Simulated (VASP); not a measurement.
# Rb2ThSi3O9 (P6_3/m) in VASP: single point with PBE

Aim: the single point of Rb2ThSi3O9 with PBE.

Everything below comes from runs of VASP 6.6.1. Logs are shortened: lines on timing, memory, paths and dates and some standing lists are left out, and cuts for length are marked.

## Step 1: The cell of the first run

It takes space group P6_3/m (No. 176, hexagonal). Conventional cell: a = 7.306 Å, b = 7.306 Å, c = 10.604 Å, α = 90.00°, β = 90.00°, γ = 120.00°. Rb (site symmetry 3) has 12 O at 2.94 to 3.60 Å and 6 Si at 3.70 to 3.76 Å within 3.9 Å. Within 3.0 Å of Th (site symmetry -3) lie 6 O at 2.30 Å. Si (site symmetry m) has 4 O at 1.62 to 1.66 Å within 2.2 Å. Within 2.2 Å of O (site symmetry 1) lie 1 Si at 1.62 Å. O (site symmetry m) has 2 Si at 1.66 Å within 2.2 Å.

## Step 2: Single point, PBE

INCAR

```
SYSTEM = Rb2ThSi3O9
  PREC = Accurate
  ENCUT = 520
  EDIFF = 1E-6
  ISMEAR = -1
  SIGMA = 0.02
  LREAL = Auto
  LASPH = .True.
  NELM = 100
  ALGO = Normal
  ISIF = 2
  LWAVE = .False.
  LCHARG = .False.
  GGA = PE
  NBANDS = 117
  LUSENCCL = .False.
```

KPOINTS

```
regular mesh
0
Gamma
  4 4 3
  0 0 0
```

POSCAR

```
Rb2ThSi3O9
1.0
    7.3064000000      0.0000000000      0.0000000000
   -3.6532000000      6.3275280102      0.0000000000
    0.0000000000      0.0000000000     10.6040000000
Rb Th Si O
4 2 6 18
Direct
    0.6666666667      0.3333333333      0.0568902060
    0.3333333333      0.6666666667      0.5568902060
    0.3333333333      0.6666666667      0.9431097940
    0.6666666667      0.3333333333      0.4431097940
    0.0000000000      0.0000000000      0.0000000000
    0.0000000000      0.0000000000      0.5000000000
    0.5991874903      0.7279300434      0.2500000000
    0.8712574469      0.5991874903      0.7500000000
    0.2720699566      0.8712574469      0.2500000000
    0.4008125097      0.2720699566      0.7500000000
    0.1287425531      0.4008125097      0.2500000000
    0.7279300434      0.1287425531      0.7500000000
    0.2490772381      0.9761403561      0.1211781577
    0.2729368820      0.2490772381      0.6211781577
    0.0238596439      0.2729368820      0.1211781577
    0.7509227619      0.0238596439      0.6211781577
    0.7270631180      0.7509227619      0.1211781577
    0.9761403561      0.7270631180      0.6211781577
    0.7509227619      0.0238596439      0.8788218423
    0.7270631180      0.7509227619      0.3788218423
    0.9761403561      0.7270631180      0.8788218423
    0.2490772381      0.9761403561      0.3788218423
    0.2729368820      0.2490772381      0.8788218423
    0.0238596439      0.2729368820      0.3788218423
    0.3865700677      0.4874649199      0.2500000000
    0.8991051478      0.3865700677      0.7500000000
    0.5125350801      0.8991051478      0.2500000000
    0.6134299323      0.5125350801      0.7500000000
    0.1008948522      0.6134299323      0.2500000000
    0.4874649199      0.1008948522      0.7500000000
```

Potentials or basis: VASP PAW PBE potentials, release 64 (Rb_sv, Th, Si, O).

On the command line:

```bash
$ cat potpaw_PBE.64/Rb_sv/POTCAR potpaw_PBE.64/Th/POTCAR potpaw_PBE.64/Si/POTCAR potpaw_PBE.64/O/POTCAR > POTCAR
$ mpirun -np 1 vasp_std > vasp.out
```

OUTCAR:

```text
SYSTEM = Rb2ThSi3O9
   PREC = Accurate
   ENCUT = 520
   EDIFF = 1E-6
   ISMEAR = -1
   LREAL = Auto
   LASPH = .True.
   NELM = 100
   ISIF = 2
   GGA = PE

 ion  position               nearest neighbor table
   1  0.667  0.333  0.057-  15 2.94  13 2.94  17 2.94  19 3.23  21 3.23  23 3.23  27 3.46  29 3.46
                            25 3.46  26 3.60  30 3.60  28 3.60  12 3.70   8 3.70  10 3.70  11 3.76
   2  0.333  0.667  0.557-  18 2.94  16 2.94  14 2.94  22 3.23  24 3.23  20 3.23  30 3.46  26 3.46
                            28 3.46  29 3.60  27 3.60  25 3.60   9 3.70  11 3.70   7 3.70   8 3.76
   3  0.333  0.667  0.943-  21 2.94  19 2.94  23 2.94  13 3.23  15 3.23  17 3.23  30 3.46  26 3.46
                            28 3.46  29 3.60  27 3.60  25 3.60   9 3.70  11 3.70   7 3.70   8 3.76
   4  0.667  0.333  0.443-  24 2.94  22 2.94  20 2.94  16 3.23  18 3.23  14 3.23  27 3.46  29 3.46
                            25 3.46  26 3.60  30 3.60  28 3.60  12 3.70   8 3.70  10 3.70  11 3.76
   5  0.000  0.000  0.000-  15 2.30  21 2.30  17 2.30  23 2.30  13 2.30  19 2.30   1 4.26   3 4.26
                             3 4.26   1 4.26   1 4.26   3 4.26
   6  0.000  0.000  0.500-  18 2.30  24 2.30  20 2.30  14 2.30  22 2.30  16 2.30   2 4.26   4 4.26
                             2 4.26   4 4.26   4 4.26   2 4.26
   7  0.599  0.728  0.250-  17 1.62  20 1.62  27 1.66  25 1.66  11 3.05   9 3.05   2 3.70   3 3.70
                             1 3.76   4 3.76
   8  0.871  0.599  0.750-  18 1.62  21 1.62  28 1.66  26 1.66  12 3.05  10 3.05   1 3.70   4 3.70
                             3 3.76   2 3.76
   9  0.272  0.871  0.250-  13 1.62  22 1.62  29 1.66  27 1.66  11 3.05   7 3.05   2 3.70   3 3.70
                             1 3.76   4 3.76
  10  0.401  0.272  0.750-  14 1.62  23 1.62  30 1.66  28 1.66   8 3.05  12 3.05   1 3.70   4 3.70
                             3 3.76   2 3.76
  11  0.129  0.401  0.250-  15 1.62  24 1.62  25 1.66  29 1.66   9 3.05   7 3.05   2 3.70   3 3.70
                             1 3.76   4 3.76
  12  0.728  0.129  0.750-  16 1.62  19 1.62  26 1.66  30 1.66   8 3.05  10 3.05   1 3.70   4 3.70
                             3 3.76   2 3.76
  13  0.249  0.976  0.121-   9 1.62   5 2.30   1 2.94   3 3.23
  14  0.273  0.249  0.621-  10 1.62   6 2.30   2 2.94   4 3.23
  15  0.024  0.273  0.121-  11 1.62   5 2.30   1 2.94   3 3.23
  16  0.751  0.024  0.621-  12 1.62   6 2.30   2 2.94   4 3.23
  17  0.727  0.751  0.121-   7 1.62   5 2.30   1 2.94   3 3.23
  18  0.976  0.727  0.621-   8 1.62   6 2.30   2 2.94   4 3.23
  19  0.751  0.024  0.879-  12 1.62   5 2.30   3 2.94   1 3.23
  20  0.727  0.751  0.379-   7 1.62   6 2.30   4 2.94   2 3.23
  21  0.976  0.727  0.879-   8 1.62   5 2.30   3 2.94   1 3.23
  22  0.249  0.976  0.379-   9 1.62   6 2.30   4 2.94   2 3.23
  23  0.273  0.249  0.879-  10 1.62   5 2.30   3 2.94   1 3.23
  24  0.024  0.273  0.379-  11 1.62   6 2.30   4 2.94   2 3.23
  25  0.387  0.487  0.250-  11 1.66   7 1.66   1 3.46   4 3.46   3 3.60   2 3.60
  26  0.899  0.387  0.750-  12 1.66   8 1.66   2 3.46   3 3.46   1 3.60   4 3.60
  27  0.513  0.899  0.250-   7 1.66   9 1.66   1 3.46   4 3.46   3 3.60   2 3.60
  28  0.613  0.513  0.750-   8 1.66  10 1.66   2 3.46   3 3.46   1 3.60   4 3.60
  29  0.101  0.613  0.250-   9 1.66  11 1.66   1 3.46   4 3.46   3 3.60   2 3.60
[... 198 lines left out ...]
     AMIX     =   0.40;   BMIX     =  1.00
     AMIX_MAG =   1.60;   BMIX_MAG =  1.00
  volume/ion in A,a.u.               =      16.34       110.28
  Fermi-wavevector in a.u.,A,eV,Ry     =   1.197768  2.263454 19.519584  1.434649
  Thomas-Fermi vector in A             =   2.333675
   LORBIT       =      0    0 simple, 1 ext, 2 COOP (PROOUT), +10 PAW based schemes
   GGA     = PE    functional components
   LHFCALC =     F    Hartree Fock is set to
   AEXX    =    0.0000 exact exchange contribution
   IVDW    =     0    specifies the selected vdW correction
   LEPSILON=     F    determine dielectric tensor
   LRPA    =     F    only Hartree local field effects (RPA)
 non-spin polarized calculation
  energy-cutoff  :      520.00
  volume of cell :      490.24
 maximum number of plane-waves:     13234
   NGX = 27   NGY = 27   NGZ = 39

 number of electron     191.9999984 magnetization

 Free energy of the ion-electron system (eV)
  ---------------------------------------------------
  ext. energy  EPLUGINS =         0.00000000
  ---------------------------------------------------
  free energy    TOTEN  =      -227.21737613 eV

  energy without entropy =     -227.21737613  energy(sigma->0) =     -227.21737613

 E-fermi :   1.5872     XC(G=0):  -9.0501

 val. band max:        1.0691428748   @ k =   0.5000   0.0000   0.0000
 cond. band min:       5.7151555975   @ k =   0.0000   0.0000   0.0000
 fundamental gap:      4.6460127227
 Fermi energy:         1.5871845004

 k-point     1 :       0.0000    0.0000    0.0000
  band No.  band energies     occupation
      1     -35.0455      2.00000
      2     -35.0451      2.00000
      3     -23.3717      2.00000
      4     -23.3600      2.00000
      5     -23.3548      2.00000
      6     -23.3443      2.00000
[... 877 lines left out ...]
    107       7.4853      0.00000
    108       7.5741      0.00000
 [bands above 108 left out]

------------------------ aborting loop because EDIFF is reached ----------------------------------------

  FORCE on cell =-STRESS in cart. coord.  units (eV):
  Direction    XX          YY          ZZ          XY          YZ          ZX
  --------------------------------------------------------------------------------------
  -------------------------------------------------------------------------------------
  Total        6.4386741      6.4386741      8.0623563      0.0000010     -0.0000000      0.0000000
  in kB       21.0426187     21.0426187     26.3490722      0.0000033     -0.0000000      0.0000000
  external PRESSURE =      22.8114365 kB  Pullay stress =       0.0000000 kB

 VOLUME and BASIS-vectors are now :
 -----------------------------------------------------------------------------
  energy-cutoff  :      520.00
  volume of cell :      490.24
      direct lattice vectors                 reciprocal lattice vectors
     7.306400000  0.000000000  0.000000000     0.136866309  0.079019800 -0.000000000
    -3.653200000  6.327528010  0.000000000     0.000000000  0.158039601  0.000000000
     0.000000000  0.000000000 10.604000000     0.000000000 -0.000000000  0.094304036

 POSITION                                       TOTAL-FORCE (eV/Angst)
 -----------------------------------------------------------------------------------
      3.65320      2.10918      0.60326         0.000000     -0.000000      0.002483
     -0.00000      4.21835      5.90526         0.000000     -0.000000      0.002483
     -0.00000      4.21835     10.00074         0.000000     -0.000000     -0.002483
      3.65320      2.10918      4.69874         0.000000     -0.000000     -0.002483
      0.00000      0.00000      0.00000         0.000000     -0.000000      0.000000
      0.00000      0.00000      5.30200         0.000000     -0.000000      0.000000
[... 22 lines left out ...]
     -1.50380      3.88150      2.65100        -0.010778      0.006611      0.000000
      3.19302      0.63842      7.95300        -0.011115     -0.006029      0.000000
 -----------------------------------------------------------------------------------
    total drift:                                0.000000      0.000000      0.000000

  FREE ENERGIE OF THE ION-ELECTRON SYSTEM (eV)
  ---------------------------------------------------
  free  energy   TOTEN  =      -227.2173761309 eV

  energy  without entropy=     -227.2173761309  energy(sigma->0) =     -227.21737613
```

Run time: 58 s. Hardware: 1 × NVIDIA H100 80GB with 1 thread of AMD EPYC 7R13 (Zen 3), shared host; peak memory 1.6 GiB.

Results:

```yaml
Free_energy: -227.2174 eV
Pressure: 2.3 GPa
Largest_force: 0.045 eV/Å
Band_gap_on_the_k_mesh: 4.65 eV (least direct gap 4.72 eV)
```

Forces on the atoms (eV/Å):
```
Rb   0.000  0.000  0.002
Rb   0.000  0.000  0.002
Rb   0.000  0.000 -0.002
Rb   0.000  0.000 -0.002
Th   0.000  0.000  0.000
Th   0.000  0.000  0.000
Si   0.003  0.001  0.000
Si   0.001  0.003  0.000
Si  -0.003  0.002  0.000
Si  -0.003 -0.001  0.000
Si  -0.001 -0.003  0.000
Si   0.003 -0.002  0.000
O   -0.013  0.016 -0.039
O   -0.020 -0.004 -0.039
O   -0.007 -0.019 -0.039
O    0.013 -0.016 -0.039
O    0.020  0.004 -0.039
O    0.007  0.019 -0.039
O    0.013 -0.016  0.039
O    0.020  0.004  0.039
O    0.007  0.019  0.039
O   -0.013  0.016  0.039
O   -0.020 -0.004  0.039
O   -0.007 -0.019  0.039
O    0.000 -0.013  0.000
O    0.011 -0.007  0.000
O    0.011  0.006  0.000
O    0.000  0.013  0.000
O   -0.011  0.007  0.000
O   -0.011 -0.006  0.000
```

Stress tensor (GPa, compression positive):
```
2.10 0.00 0.00
0.00 2.10 0.00
0.00 0.00 2.63
```

Caveat: spin-orbit coupling is left out, which moves the levels of the heavy elements. A k mesh can miss the band edges.
